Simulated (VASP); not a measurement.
Input of a VASP 6.6.1 run:

File INCAR:

```
SYSTEM = CsBr
PREC = Accurate
ENCUT = 500
EDIFF = 1E-6
ISMEAR = -1
SIGMA = 0.05
LREAL = .False.
LASPH = .True.
NELM = 120
ALGO = Normal
ISIF = 2
LWAVE = .False.
LCHARG = .False.
GGA = PE
NBANDS = 15
GGA_COMPAT = .False.
```

Contents of KPOINTS:

```
Automatic mesh
0
Gamma
  3 3 3
  0 0 0
```

Contents of POSCAR:

```
CsBr
1.0
    4.2860000000      0.0000000000      0.0000000000
    0.0000000000      4.2860000000      0.0000000000
    0.0000000000      0.0000000000      4.2860000000
Cs Br
1 1
Direct
    0.0035003631     -0.0021202561      0.0022713871
    0.4941777984      0.5035266504      0.4962219722
```

Potentials or basis: VASP PAW PBE potentials, release 64 (Cs_sv, Br).

Command:

```console
$ cat potpaw_PBE.64/Cs_sv/POTCAR potpaw_PBE.64/Br/POTCAR > POTCAR
$ mpirun -np 1 vasp_std > vasp.out
```

Question: Predict the pressure.

Answer: 1.2 GPa.

Question: Predict the band gap on the k mesh.

Answer: 4.51 eV, direct.

Question: Predict the largest force.

Answer: 0.047 eV/Å.

Forces on the atoms (eV/Å):
```
Cs  -0.035  0.021 -0.023
Br   0.035 -0.021  0.023
```

Caveat: the k points lie up to 0.49 Å⁻¹ apart; spin-orbit coupling is left out, which moves the levels of the heavy elements.

Time and hardware: the PBE single point behind this (2 atoms in its input) took 16 s of wall time on one MPI rank of AMD EPYC 7R13. The host was shared with other jobs, which can slow a run.
